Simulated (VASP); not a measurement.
SiSn2Ge3, 6 atoms in the cell. The structure is hexagonal, space group P6/mmm (No. 191). Conventional cell: a = 6.554 Å, b = 6.554 Å, c = 3.473 Å, α = 90.00°, β = 90.00°, γ = 120.00°. Within 4.6 Å of Si (site symmetry 6/mmm) lie 2 Si at 3.47 Å and 12 Ge at 3.71 Å and 6 Sn at 3.78 Å. Within 3.5 Å of Sn (site symmetry -6m2) lie 6 Ge at 2.57 Å and 2 Sn at 3.47 Å. Ge (site symmetry mmm) has 4 Sn at 2.57 Å and 6 Ge at 3.28 to 3.47 Å within 3.5 Å. The cell was generated, and may not be a known phase.

- Program: VASP 6.6.1
- Task: relaxation of cell and atoms
- Functional: PBE
- Potentials or basis: VASP PAW PBE potentials, release 64 (Si, Sn_d, Ge_d)
- Cutoff: 600 eV
- k mesh: 3 × 3 × 6
- Occupations: gaussian, width 0.1 eV
- Spin: no spin polarisation
- Dipole correction: no
- Further INCAR settings: ALGO = Normal; EDIFF = 1e-06; IBRION = 2; EDIFFG = -0.04; NSW = 90; ISIF = 3

Potentials or basis: VASP PAW PBE potentials, release 64 (Si, Sn_d, Ge_d).

Command:

```console
$ cat potpaw_PBE.64/Si/POTCAR potpaw_PBE.64/Sn_d/POTCAR potpaw_PBE.64/Ge_d/POTCAR > POTCAR
$ mpirun -np 1 vasp_std > vasp.out
```

Hardware: 1 thread of Intel(R) Xeon(R) 6975P-C (Granite Rapids), with other jobs on the host.

Task: How long does it take, and how much memory?

Result: Run time: 11 min on 1 thread of Intel(R) Xeon(R) 6975P-C (Granite Rapids) (shared host), peak memory 0.33 GiB. Counts: scf iterations 183, k points 12, ion steps 19.
